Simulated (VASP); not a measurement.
Runs of VASP 6.6.1 on Y. The structure is that of space group Fm-3m (No. 225), or close to it. The cells are those of the table. This isn't the form of Y at room conditions, which is hcp.

```csv
cell,further INCAR settings,gap on the mesh (eV),pressure (GPa)
"a = 3.414, b = 3.414, c = 4.828 Å, 2 atoms",ALGO = Fast; EDIFF = 1e-06; NBANDS = 18,none,(b)
"a = 3.484, b = 3.484, c = 4.927 Å, 2 atoms",ALGO = Fast; EDIFF = 1e-07; NBANDS = 18,none,(a)
"a = 3.590, b = 3.590, c = 5.076 Å, 2 atoms",ALGO = Fast; EDIFF = 1e-07; NBANDS = 18,none,-2.4
"a = 3.554, b = 3.554, c = 5.027 Å, 2 atoms",ALGO = Fast; EDIFF = 1e-07; NBANDS = 18,none,-1.3
"a = 3.449, b = 3.449, c = 4.877 Å, 2 atoms",ALGO = Fast; EDIFF = 1e-06; NBANDS = 18,none,2.6
"a = 3.625, b = 3.625, c = 5.126 Å, 2 atoms",ALGO = Fast; EDIFF = 1e-06; NBANDS = 18,none,-3.3
```

Alike in all rows: task single point; level PBEsol; potentials or basis VASP PAW PBE potentials, release 64 (Y_sv); no spin polarisation; k mesh 14 × 14 × 10; cutoff (eV) 520; smearing gaussian 0.1 eV.

Q: Fill in the values left out.

A: (a) 1.2; (b) 4.2.

Caveats: the PAW data sets were made with another functional, which shifts forces and pressure a little; the cell stands under pressure (at least some runs); the cell stands under tension (at least some runs).

A k mesh can miss the band edges, and the runs leave out spin-orbit coupling on Y.

A gap of «none» marks levels without a gap at the run's occupations.

Timing: 6 timed runs behind this (PBEsol single point; inputs of 2 atoms) needed 1.8 to 3.9 min of wall time each (median 2.7 min), on one MPI rank of Intel Xeon 6975P-C (Granite Rapids). Launch command: `mpirun -np 1 vasp_std > vasp.out`. The hosts were shared with other jobs.
